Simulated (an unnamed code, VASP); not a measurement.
**Two plane-wave programs on CsSnI3**

```xyz
5
Lattice="6.0348 0.0000 0.0000 0.0000 6.0348 0.0000 0.0000 0.0000 6.0348" Properties=species:S:1:pos:R:3 pbc="T T T"
Cs    0.0000    0.0000    0.0000
Sn    3.0174    3.0174    3.0174
I     0.0000    3.0174    3.0174
I     3.0174    0.0000    3.0174
I     3.0174    3.0174    0.0000
```

Alike in both runs: functional LDA; k mesh 6 × 6 × 6; occupations gaussian, width 0.02 eV; no spin polarisation.

The unnamed code relaxed the structure, and its values are those at the end. VASP's run is a single point on that final structure, the one shown.

```csv
,VASP,unnamed code
version,VASP 6.6.1,unnamed code
potentials or method,"VASP PAW LDA potentials, release 64 (Cs_sv, Sn_d, I)","scalar-relativistic, plane waves, PAW"
plane-wave cutoff (eV),520,420
valence electrons in the cell,44,74
```

```tsv
	VASP	unnamed code	unnamed code less VASP
gap on the k mesh at the Fermi level (eV)	none	none	-
pressure (GPa)	0.0	0.0	-0.03
```

LDA's correlation is that of Perdew and Zunger in VASP and of Perdew and Wang (1992) in the unnamed code. A gap of «none» marks a metal or a gap that the smearing closes. VASP's potentials hold 44 valence electrons a cell and the unnamed code's 74, so a difference there can come from the potentials and not from the codes.

Spin-orbit coupling is off throughout.

Time and hardware:

|  | unnamed code | VASP |
| --- | --- | --- |
| wall time | 54 s | not given |
| run on | 2 threads | 1 core |
| processor | Arm Neoverse V1 | AMD EPYC 7R13 (Zen 3) |
| launch command | `dft run input.yaml --threads 2 --pin off --max-ram 5120MiB --backend cpu --events-out ev --progress --plain --runs-dir out` | `mpirun -np 1 vasp_std > vasp.out` |

Each run was timed once on a shared host, so it is rough. The unnamed code's time covers its whole relaxation, of 6 steps. The unnamed code was a development build.
